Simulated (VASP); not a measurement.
# BiIr (Fm-3m) in VASP: notebook

BiIr is run at these levels: PBE; tasks: single point.

All numbers are computed with VASP 6.6.1; they aren't measurements. Logs are shortened: lines on timing, memory, paths and dates and some standing lists are left out, and cuts for length are marked.

## (1) The cell of the first run

It takes space group Fm-3m (No. 225, cubic). The conventional cell has a = 5.521 Å, b = 5.521 Å, c = 5.521 Å, α = 90.00°, β = 90.00°, γ = 90.00°. Ir (site symmetry m-3m) has 6 Bi at 2.76 Å within 3.6 Å. Within 3.6 Å of Bi (site symmetry m-3m) lie 6 Ir at 2.76 Å.

## (2) Single point, PBE (21.03 Å³/atom)

Input file INCAR:

```
ALGO = Normal
EDIFF = 1E-6
ENCUT = 500
GGA = PE
GGA_COMPAT = F
ISIF = 2
ISMEAR = 0
LASPH = T
LCHARG = T
LELF = T
LREAL = F
LVHAR = T
LWAVE = F
NBANDS = 19
NELM = 120
PREC = Accurate
SIGMA = 0.05
```

Input file KPOINTS:

```
k-points
0
Gamma
  10 10 10
```

Input file POSCAR:

```
BiIr
1.0
    0.0000000000      2.7603274455      2.7603274455
    2.7603274455      0.0000000000      2.7603274455
    2.7603274455      2.7603274455      0.0000000000
Ir Bi
1 1
Direct
    0.5000000000      0.5000000000      0.5000000000
    0.0000000000      0.0000000000      0.0000000000
```

Potentials or basis: VASP PAW PBE potentials, release 64 (Ir, Bi_d).

Run with:

```
$ cat potpaw_PBE.64/Ir/POTCAR potpaw_PBE.64/Bi_d/POTCAR > POTCAR
$ mpirun -np 1 vasp_std > vasp.out
```

OUTCAR:

```text
EDIFF = 1E-6
   ENCUT = 500
   GGA = PE
   ISIF = 2
   ISMEAR = 0
   LASPH = T
   LREAL = F
   NELM = 120
   PREC = Accurate

 ion  position               nearest neighbor table
   1  0.500  0.500  0.500-   2 2.76   2 2.76   2 2.76   2 2.76   2 2.76   2 2.76
   2  0.000  0.000  0.000-   1 2.76   1 2.76   1 2.76   1 2.76   1 2.76   1 2.76

  LATTYP: Found a face centered cubic cell.
 ALAT       =     5.5206548910

  Lattice vectors:

 A1 = (   0.0000000000,   2.7603274455,   2.7603274455)
 A2 = (   2.7603274455,   0.0000000000,   2.7603274455)
 A3 = (   2.7603274455,   2.7603274455,   0.0000000000)

Analysis of symmetry for initial positions (statically):
=====================================================================
 Subroutine PRICEL returns:
 Original cell was already a primitive cell.

 Routine SETGRP: Setting up the symmetry group for a
 face centered cubic supercell.

 Subroutine GETGRP returns: Found 48 space group operations
 (whereof 48 operations were pure point group operations)
 out of a pool of 48 trial point group operations.

The static configuration has the point symmetry O_h .

Analysis of symmetry for dynamics (positions and initial velocities):
=====================================================================
 Subroutine PRICEL returns:
 Original cell was already a primitive cell.

 Routine SETGRP: Setting up the symmetry group for a
 face centered cubic supercell.

 Subroutine GETGRP returns: Found 48 space group operations
 (whereof 48 operations were pure point group operations)
 out of a pool of 48 trial point group operations.

The dynamic configuration has the point symmetry O_h .

 Subroutine INISYM returns: Found 48 space group operations
 (whereof 48 operations are pure point group operations),
 and found     1 'primitive' translations

----------------------------------------------------------------------------------------

                                     Primitive cell

  volume of cell :      42.0641

  direct lattice vectors                    reciprocal lattice vectors
     0.000000000  2.760327446  2.760327446    -0.181137930  0.181137930  0.181137930
     2.760327446  0.000000000  2.760327446     0.181137930 -0.181137930  0.181137930
     2.760327446  2.760327446  0.000000000     0.181137930  0.181137930 -0.181137930

  length of vectors
     3.903692510  3.903692510  3.903692510     0.313740098  0.313740098  0.313740098

  position of ions in fractional coordinates (direct lattice)
     0.500000000  0.500000000  0.500000000
     0.000000000  0.000000000  0.000000000

  ion indices of the primitive-cell ions
   primitive index   ion index
                 1           1
                 2           2

----------------------------------------------------------------------------------------

 KPOINTS: k-points

Automatic generation of k-mesh.
 Grid dimensions read from file:
 generate k-points for:   10   10   10

 Generating k-lattice:

  Cartesian coordinates                     Fractional coordinates (reciprocal lattice)
    -0.018113793  0.018113793  0.018113793     0.100000000  0.000000000  0.000000000
     0.018113793 -0.018113793  0.018113793     0.000000000  0.100000000  0.000000000
     0.018113793  0.018113793 -0.018113793     0.000000000  0.000000000  0.100000000

  Length of vectors
     0.031374010  0.031374010  0.031374010

  Shift w.r.t. Gamma in fractional coordinates (k-lattice)
     0.000000000  0.000000000  0.000000000

 Subroutine IBZKPT returns following result:
 ===========================================

 Found     47 irreducible k-points:

 Following reciprocal coordinates:
            Coordinates               Weight
  0.000000  0.000000  0.000000      1.000000
  0.100000  0.000000  0.000000      8.000000
  0.200000  0.000000  0.000000      8.000000
  0.300000  0.000000  0.000000      8.000000
  0.400000  0.000000  0.000000      8.000000
  0.500000  0.000000  0.000000      4.000000
[... 16 lines left out ...]
  0.300000  0.300000  0.000000      6.000000
  0.400000  0.300000  0.000000     24.000000
 [... further k-points ...]
   k-points           NKPTS =     47   k-points in BZ     NKDIM =     47   number of bands    NBANDS=     19
   number of dos      NEDOS =    301   number of ions     NIONS =      2
   total plane-waves  NPLWV =  21952
   dimension x,y,z NGX =    28 NGY =   28 NGZ =   28
   dimension x,y,z NGXF=    56 NGYF=   56 NGZF=   56
   ions per type =               1   1
   NGX,Y,Z   is equivalent  to a cutoff of  11.92, 11.92, 11.92 a.u.
   NGXF,Y,Z  is equivalent  to a cutoff of  23.85, 23.85, 23.85 a.u.
 SYSTEM =  unknown system
   PREC   = accura    normal or accurate (medium, high low for compatibility)
   ISTART =      0    job   : 0-new  1-cont  2-samecut
   ICHARG =      2    charge: 1-file 2-atom 10-const
   ISPIN  =      1    spin polarized calculation?
   LNONCOLLINEAR =      F non collinear calculations
   LSORBIT =      F    spin-orbit coupling
   LASPH  =      T    aspherical Exc in radial PAW
   ENCUT  =  500.0 eV  36.75 Ry    6.06 a.u.   7.12  7.12  7.12*2*pi/ulx,y,z
   NELM   =    120;   NELMIN=  2; NELMDL= -5     # of ELM steps
   EDIFF  = 0.1E-05   stopping-criterion for ELM
   LREAL  =      F    real-space projection
   EDIFFG = 0.1E-04   stopping-criterion for IOM
   NSW    =      0    number of steps for IOM
   IBRION =     -1    ionic relax: 0-MD 1-quasi-New 2-CG
   NFREE  =      0    steps in history (QN), initial steepest desc. (CG)
   ISIF   =      2    stress and relaxation
   ISYM   =      2    0-nonsym 1-usesym 2-fastsym
   POTIM  = 0.5000    time-step for ionic-motion
   TEBEG  =    0.0;   TEEND  =   0.0 temperature during run
   PSTRESS=    0.0 pullay stress
   NELECT =      24.0000    total number of electrons
   NUPDOWN=      -1.0000    fix difference up-down
   EMIN   =  10.00;   EMAX   =-10.00  energy-range for DOS
   EFERMI =   0.00;   METHOD = LEGACY
   ISMEAR =     0;   SIGMA  =   0.05  broadening in eV -4-tet -1-fermi 0-gaus
   EFERMI_NEDOS =   21; number of points for ismear=-14 and -15
   IALGO  =     38    algorithm
   IMIX   =      4    mixing-type and parameters
     AMIX     =   0.40;   BMIX     =  1.00
     AMIX_MAG =   1.60;   BMIX_MAG =  1.00
  volume/ion in A,a.u.               =      21.03       141.93
  Fermi-wavevector in a.u.,A,eV,Ry     =   1.357817  2.565902 25.084620  1.843668
  Thomas-Fermi vector in A             =   2.484703
   LORBIT       =      0    0 simple, 1 ext, 2 COOP (PROOUT), +10 PAW based schemes
   GGA     = PE    functional components
   LHFCALC =     F    Hartree Fock is set to
   AEXX    =    0.0000 exact exchange contribution
   IVDW    =     0    specifies the selected vdW correction
   LEPSILON=     F    determine dielectric tensor
   LRPA    =     F    only Hartree local field effects (RPA)
 non-spin polarized calculation
 Gauss-broadening in eV      SIGMA  =   0.05
  energy-cutoff  :      500.00
  volume of cell :       42.06
 maximum number of plane-waves:      1090
   NGX = 15   NGY = 15   NGZ = 15

 number of electron      24.0000005 magnetization

 Free energy of the ion-electron system (eV)
  ---------------------------------------------------
  ext. energy  EPLUGINS =         0.00000000
  ---------------------------------------------------
  free energy    TOTEN  =       -11.63746695 eV

  energy without entropy =      -11.63581240  energy(sigma->0) =      -11.63663968

 E-fermi :   8.9067     XC(G=0): -11.8434

 val. band max:        8.8871495250   @ k =   0.5000   0.4000   0.1000
 cond. band min:       8.9478119581   @ k =   0.5000   0.4000   0.0000
 fundamental gap:      0.0606624331
 Fermi energy:         8.9066936768

 k-point     1 :       0.0000    0.0000    0.0000
  band No.  band energies     occupation
      1     -13.9369      2.00000
      2     -13.9369      2.00000
      3     -13.8652      2.00000
      4     -13.8652      2.00000
      5     -13.8652      2.00000
      6      -4.4257      2.00000
[... 11 lines left out ...]
     18      19.7806      0.00000
     19      19.7806      0.00000

 k-point     2 :       0.1000    0.0000    0.0000
  band No.  band energies     occupation
      1     -13.9324      2.00000
      2     -13.9324      2.00000
      3     -13.8634      2.00000
      4     -13.8610      2.00000
      5     -13.8610      2.00000
      6      -4.2781      2.00000
[... 11 lines left out ...]
     18      19.2996      0.00000
     19      19.2996      0.00000

 k-point     3 :       0.2000    0.0000    0.0000
  band No.  band energies     occupation
      1     -13.9214      2.00000
      2     -13.9214      2.00000
      3     -13.8589      2.00000
      4     -13.8495      2.00000
      5     -13.8495      2.00000
      6      -3.8480      2.00000
[... 11 lines left out ...]
     18      18.2937      0.00000
     19      18.2937      0.00000

 k-point     4 :       0.3000    0.0000    0.0000
  band No.  band energies     occupation
      1     -13.9093      2.00000
      2     -13.9093      2.00000
      3     -13.8534      2.00000
      4     -13.8336      2.00000
      5     -13.8336      2.00000
      6      -3.1873      2.00000
[... 11 lines left out ...]
     18      18.3838      0.00000
     19      19.3921      0.00000

 k-point     5 :       0.4000    0.0000    0.0000
  band No.  band energies     occupation
      1     -13.9005      2.00000
      2     -13.9005      2.00000
      3     -13.8490      2.00000
      4     -13.8195      2.00000
      5     -13.8195      2.00000
      6      -2.4500      2.00000
[... 11 lines left out ...]
     18      18.5357      0.00000
     19      21.7414      0.00000
[... 334 lines left out ...]
      2     -13.8897      2.00000
      3     -13.8420      2.00000
      4     -13.8249      2.00000
      5     -13.8238      2.00000
      6      -2.4408      2.00000
[... 11 lines left out ...]
     18      19.4483      0.00000
     19      21.5019      0.00000

 k-point    22 :      -0.2000    0.2000    0.0000
  band No.  band energies     occupation
      1     -13.9208      2.00000
      2     -13.8970      2.00000
      3     -13.8513      2.00000
      4     -13.8368      2.00000
      5     -13.8273      2.00000
      6      -3.0253      2.00000
[... 11 lines left out ...]
     18      18.5708      0.00000
     19      21.2217      0.00000

 k-point    23 :       0.3000    0.3000    0.0000
  band No.  band energies     occupation
      1     -13.9226      2.00000
      2     -13.9155      2.00000
      3     -13.8844      2.00000
      4     -13.8142      2.00000
      5     -13.8142      2.00000
      6      -3.0176      2.00000
[... 11 lines left out ...]
     18      20.5317      0.00000
     19      22.0242      0.00000

 k-point    24 :       0.4000    0.3000    0.0000
  band No.  band energies     occupation
      1     -13.9288      2.00000
      2     -13.9088      2.00000
      3     -13.8835      2.00000
      4     -13.8064      2.00000
      5     -13.8046      2.00000
      6      -2.6454      2.00000
[... 11 lines left out ...]
     18      20.7996      0.00000
     19      23.0008      0.00000

 [... further k-points ...]

------------------------ aborting loop because EDIFF is reached ----------------------------------------

  FORCE on cell =-STRESS in cart. coord.  units (eV):
  Direction    XX          YY          ZZ          XY          YZ          ZX
  --------------------------------------------------------------------------------------
  -------------------------------------------------------------------------------------
  Total        2.0029473      2.0029473      2.0029473     -0.0000000      0.0000000     -0.0000000
  in kB       76.2901217     76.2901217     76.2901217     -0.0000000      0.0000000     -0.0000000
  external PRESSURE =      76.2901217 kB  Pullay stress =       0.0000000 kB

 VOLUME and BASIS-vectors are now :
 -----------------------------------------------------------------------------
  energy-cutoff  :      500.00
  volume of cell :       42.06
      direct lattice vectors                 reciprocal lattice vectors
     0.000000000  2.760327446  2.760327446    -0.181137930  0.181137930  0.181137930
     2.760327446  0.000000000  2.760327446     0.181137930 -0.181137930  0.181137930
     2.760327446  2.760327446  0.000000000     0.181137930  0.181137930 -0.181137930

 POSITION                                       TOTAL-FORCE (eV/Angst)
 -----------------------------------------------------------------------------------
      2.76033      2.76033      2.76033         0.000000      0.000000     -0.000000
      0.00000      0.00000      0.00000        -0.000000     -0.000000      0.000000
 -----------------------------------------------------------------------------------
    total drift:                                0.000000      0.000000      0.000000

  FREE ENERGIE OF THE ION-ELECTRON SYSTEM (eV)
  ---------------------------------------------------
  free  energy   TOTEN  =       -11.6374669490 eV

  energy  without entropy=      -11.6358124028  energy(sigma->0) =      -11.63663968
```

Run time: 27 s. Hardware: 1 thread of Intel Xeon (Emerald Rapids), shared host; peak memory 0.18 GiB.

What came out:

```
Free energy            : -11.6375 eV
Pressure               : 7.6 GPa
Band gap on the k mesh : zero (bands 12 and 13 overlap by 2.93 eV)
```

Caveat: the cell stands under pressure; spin-orbit coupling is left out, which moves the levels of the heavy elements.

## (3) Single point, PBE (24.48 Å³/atom)

This run uses another cell than the first one, of 24.48 Å³/atom.

Input file INCAR:

```
PREC = Accurate ; ENCUT = 500
EDIFF = 1E-6 ; ISMEAR = 0
SIGMA = 0.05 ; LREAL = F
LASPH = T ; NELM = 120
ALGO = Normal ; ISIF = 2
LWAVE = F ; LCHARG = F
GGA = PE ; NBANDS = 19
GGA_COMPAT = F
```

Input file KPOINTS:

```
regular mesh
0
Gamma
  10 10 10
```

Input file POSCAR:

```
BiIr
1.0
    0.0000000000      2.9036720383      2.9036720383
    2.9036720383      0.0000000000      2.9036720383
    2.9036720383      2.9036720383      0.0000000000
Ir Bi
1 1
Direct
    0.5000000000      0.5000000000      0.5000000000
    0.0000000000      0.0000000000      0.0000000000
```

Potentials or basis: VASP PAW PBE potentials, release 64 (Ir, Bi_d).

Run with:

```
$ cat potpaw_PBE.64/Ir/POTCAR potpaw_PBE.64/Bi_d/POTCAR > POTCAR
$ mpirun -np 1 vasp_std > vasp.out
```

It took 34 s on 1 thread of Intel Xeon 8481C, shared host; peak memory 0.2 GiB.

The run converged. Its results:

```yaml
Free_energy: -11.5680 eV
Pressure: -8.6 GPa
Band_gap_on_the_k_mesh: zero (bands 12 and 13 overlap by 2.36 eV)
```

Levels at points of the mesh, in eV from the Fermi level:
| k point | band 8 | band 9 | band 10 | band 11 | band 12 | band 13 | band 14 | band 15 | band 16 | band 17 |
| --- | --- | --- | --- | --- | --- | --- | --- | --- | --- | --- |
| (0.00, 0.00, 0.00) | -1.51 | -1.51 | -1.35 | -1.35 | 1.79 | 1.79 | 1.79 | 2.74 | 8.00 | 10.26 |
| (0.50, 0.00, 0.00) | -3.10 | -3.10 | -0.89 | -0.89 | -0.63 | 4.17 | 5.16 | 5.16 | 6.39 | 6.39 |
| (0.50, 0.50, 0.00) | -2.19 | -1.01 | -0.68 | -0.68 | -0.57 | -0.57 | -0.28 | 1.04 | 8.07 | 12.78 |

Caveat: the cell stands under tension; spin-orbit coupling is left out, which moves the levels of the heavy elements.

The gap in the log of VASP goes by the Fermi energy; the results here count the filled bands.